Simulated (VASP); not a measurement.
BeS: single point with PBE

Crystal: BeS.

```xyz
16
Lattice="0.0000 4.8686 4.8686 4.8686 0.0000 4.8686 4.8686 4.8686 0.0000" Properties=species:S:1:pos:R:3 pbc="T T T"
Be   -0.0454   -0.1328    0.0508
Be    2.4348    2.3301    0.0388
Be    2.4517    0.0550    2.4357
Be    4.8291    2.4611    2.5012
Be    0.0310    2.4482    2.4877
Be    2.3268    5.0367    2.4036
Be    2.4686    2.4822    4.8854
Be    5.0036    4.8063    4.8239
S     1.1399    1.1144    1.2355
S     3.6551    3.5785    1.2768
S     3.6450    1.2306    3.6927
S     6.1577    3.6442    3.6443
S     1.1793    3.6802    3.6565
S     3.6614    6.0446    3.6174
S     3.7714    3.7644    6.0346
S     5.9946    6.1514    6.0110
```

```yaml
Program: VASP 6.6.1
Task: single point
Functional: PBE
Potentials_or_basis: VASP PAW PBE potentials, release 64 (Be, S)
Cutoff: 520 eV
k_mesh: 2 × 2 × 2
Occupations: fermi-dirac, width 0.052 eV
Spin: no spin polarisation
```

```
Pressure               : 1.4 GPa
Largest force          : 1.545 eV/Å
Band gap on the k mesh : 2.89 eV, direct
```

Forces in eV/Å, atoms in the order of the input:
```
Be  -0.138  0.535 -0.167
Be   0.066  0.144 -0.028
Be   0.267 -0.288 -0.141
Be   0.310 -0.216 -0.063
Be  -0.383 -0.096 -0.561
Be   0.366 -0.970  0.006
Be  -0.029  0.256 -0.017
Be  -0.663  0.584 -0.250
S    0.446  0.737 -0.035
S   -1.120  0.486 -0.177
S    0.032 -0.212  0.188
S    0.310 -0.572 -0.091
S    0.634  0.031 -0.114
S   -0.059  0.346  0.207
S   -0.889 -1.044  0.714
S    0.849  0.278  0.528
```

Stress tensor (GPa, compression positive):
```
 1.31  0.30 -0.13
 0.30  1.25  0.15
-0.13  0.15  1.50
```

Levels at points of the mesh, in eV from the valence-band top:
| k point | band 30 | band 31 | band 32 | band 33 | band 34 | band 35 |
| --- | --- | --- | --- | --- | --- | --- |
| (0.00, 0.00, 0.00) | -0.16 | -0.07 | 0.00 | 2.89 | 3.05 | 3.11 |
| (0.50, 0.00, 0.00) | -0.71 | -0.67 | -0.51 | 4.44 | 4.47 | 4.57 |
| (0.00, 0.50, 0.00) | -0.71 | -0.67 | -0.49 | 4.44 | 4.52 | 4.57 |
| (0.00, 0.00, 0.50) | -0.67 | -0.55 | -0.52 | 4.35 | 4.59 | 4.59 |
| (0.50, 0.50, 0.50) | -0.69 | -0.58 | -0.51 | 4.47 | 4.50 | 4.57 |
| (0.50, 0.50, 0.00) | -1.19 | -1.12 | -0.96 | 4.33 | 4.34 | 5.55 |
| (0.00, 0.50, 0.50) | -1.15 | -1.10 | -0.98 | 4.28 | 4.37 | 5.59 |
| (0.50, 0.00, 0.50) | -1.20 | -1.10 | -1.01 | 4.31 | 4.36 | 5.56 |

Run time: 2.1 min on 1 thread of Intel(R) Xeon(R) 6975P-C (Granite Rapids), with other jobs on the host, peak memory 0.38 GiB.

Caveat: the k points lie up to 0.56 Å⁻¹ apart; forces of over 1 eV/Å act on the atoms, so gaps and moduli don't describe the material at rest. Expect the measured gap to be larger: semilocal functionals such as PBE lack the derivative discontinuity.
